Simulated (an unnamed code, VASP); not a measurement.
# Si: VASP beside the unnamed code

```
CELL_PARAMETERS angstrom
2.53235 0.00000 0.00000
0.00000 2.53235 0.00000
0.00000 0.00000 2.53235
ATOMIC_POSITIONS crystal
Si 0.00000 0.00000 0.00000
```

Alike in both runs: task single point; functional LDA; k mesh 14 × 14 × 14; occupations fermi-dirac, width 0.03 eV; no spin polarisation.

|  | VASP | unnamed code |
| --- | --- | --- |
| version | VASP 6.6.1 | unnamed code |
| potentials or method | VASP PAW LDA potentials, release 64 (Si), cutoff 500 eV | all-electron LAPW, scalar-relativistic |

The unnamed code gave:

| Item | Value |
| --- | --- |
| pressure (GPa) | -3.7 |

Question: Which values does VASP return?

Answer: Pressure (GPa): -3.6.

LDA's correlation is that of Perdew and Zunger in VASP and of Perdew and Wang (1992) in the unnamed code. The unnamed code ran all-electron here, and VASP with PAW potentials.

How long it took:

|  | VASP | unnamed code |
| --- | --- | --- |
| wall time | not given | 5.3 s |
| run on | 1 core | 1 thread |
| processor | Intel Xeon 6975P-C (Granite Rapids) | Arm Neoverse V2 |
| launch command | `mpirun -np 1 vasp_std > vasp.out` | `dft run input.yaml --threads 1 --pin off --max-ram 2048MiB --backend cpu --events-out ev --progress --plain --runs-dir out` |

Each time is that of a single run on a host shared with other jobs, which can slow it. A time includes anything else that the run computed. The unnamed code was a development build. These times show the scale of the cost.
